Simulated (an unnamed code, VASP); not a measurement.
Al3GaN4: VASP beside the unnamed code

Contents of INCAR:

```
PREC = Accurate
ENCUT = 520
EDIFF = 1E-7
ISMEAR = 0
SIGMA = 0.01
LREAL = F
LASPH = T
NELM = 80
ALGO = Normal
ISIF = 2
LWAVE = F
LCHARG = F
GGA = PS
IBRION = 2
NSW = 80
EDIFFG = -0.001
```

KPOINTS

```
Automatic mesh
0
Gamma
  6 6 6
```

POSCAR

```
Al3GaN4
1.0
    4.4363707062      0.0000000000      0.0000000000
    0.0000000000      4.4363707062      0.0000000000
    0.0000000000      0.0000000000      4.4363707062
Al Ga N
3 1 4
Direct
    0.5000000000      0.5000000000      0.0000000000
    0.5000000000      0.0000000000      0.5000000000
    0.0000000000      0.5000000000      0.5000000000
    0.0000000000      0.0000000000      0.0000000000
    0.7447085552      0.7447085552      0.2552914448
    0.7447085552      0.2552914448      0.7447085552
    0.2552914448      0.7447085552      0.7447085552
    0.2552914448      0.2552914448      0.2552914448
```

Input for the unnamed code:

```yaml
crystal:
  lattice:
    - [4.4363707062, 0.0, 0.0]
    - [0.0, 4.4363707062, 0.0]
    - [0.0, 0.0, 4.4363707062]
  atoms:
    - { symbol: Al, position: [0.5, 0.5, 0.0] }
    - { symbol: Al, position: [0.5, 0.0, 0.5] }
    - { symbol: Al, position: [0.0, 0.5, 0.5] }
    - { symbol: Ga, position: [0.0, 0.0, 0.0] }
    - { symbol: "N", position: [0.7447085552, 0.7447085552, 0.2552914448] }
    - { symbol: "N", position: [0.7447085552, 0.2552914448, 0.7447085552] }
    - { symbol: "N", position: [0.2552914448, 0.7447085552, 0.7447085552] }
    - { symbol: "N", position: [0.2552914448, 0.2552914448, 0.2552914448] }
basis:
  ecutwfc: 420
kpoints:
  mp_grid: { grid: [6, 6, 6] }
hamiltonian:
  xc: pbesol
scf:
  occupations: { method: fixed }
output:
  forces: true
  stress: true
  eigenvalues: true
  write_density: true
  write_potential: true
  elf: true
  volumetric_format: npy
relax:
  adjacent_minimum: "off"
  f_tol: 0.001
  max_steps: 60
```

Alike in both runs: task relaxation of the atoms; functional PBEsol; k mesh 6 × 6 × 6; no spin polarisation.

|  | VASP | unnamed code |
| --- | --- | --- |
| version | VASP 6.6.1 | unnamed code |
| potentials or method | VASP PAW PBE potentials, release 64 (Al, Ga_d, N) | scalar-relativistic, plane waves, PAW |
| plane-wave cutoff (eV) | 520 | 420 |
| occupations | gaussian, width 0.01 eV | fixed |
| valence electrons in the cell | 42 | 42 |

|  | VASP | unnamed code | unnamed code less VASP |
| --- | --- | --- | --- |
| gap on the k mesh at the Fermi level, each at its own relaxed structure (eV) | 3.28 | 3.26 | -0.016 |

VASP's potentials were made for PBE, not for PBEsol. The unnamed code's warnings: stress scf threshold loose.

Cost of the runs:

- unnamed code: 5.5 s of wall time on 2 threads of an Intel Xeon Platinum 8488C (Sapphire Rapids), started by `dft run input.yaml --threads 2 --pin off --max-ram 6144MiB --backend cpu --events-out ev --progress --plain --runs-dir out`.

Each time is that of a single run on a shared host, so it is rough. The unnamed code's time covers its whole relaxation, of 3 steps. The unnamed code was a development build.
